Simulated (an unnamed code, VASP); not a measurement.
# InSb3 in VASP and in the unnamed code

```
CELL_PARAMETERS angstrom
4.72672 0.00000 0.00000
0.00000 4.72672 0.00000
0.00000 0.00000 4.72672
ATOMIC_POSITIONS crystal
In 0.00000 0.00000 0.00000
Sb 0.50000 0.00000 0.50000
Sb 0.00000 0.50000 0.50000
Sb 0.50000 0.50000 0.00000
```

Alike in both runs: task single point; functional PBE; k mesh 10 × 10 × 10; occupations gaussian, width 0.15 eV; no spin polarisation.

```csv
,VASP,unnamed code
version,VASP 6.6.1,unnamed code
potentials or method,"VASP PAW PBE potentials, release 64 (In_d, Sb)","scalar-relativistic, plane waves, PAW"
plane-wave cutoff (eV),520,420
valence electrons in the cell,28,58
```

```tsv
	VASP	unnamed code	unnamed code less VASP
gap on the k mesh at the Fermi level (eV)	none	none	-
pressure (GPa)	3.1	3.2	+0.09
```

A gap of «none» marks a metal or a gap that the smearing closes. VASP's potentials hold 28 valence electrons a cell and the unnamed code's 58, so a difference there can come from the potentials and not from the codes.

Spin-orbit coupling is off throughout.

Run times:

- unnamed code: 12 s of wall time on 2 threads of an Arm Neoverse N1, started by `dft run input.yaml --threads 2 --pin off --max-ram 4096MiB --backend cpu --events-out ev --progress --plain --runs-dir out`.

Each time is that of a single run on a shared host, so it is rough. A time includes anything else that the run computed. The unnamed code was a development build. These times show the scale of the cost.
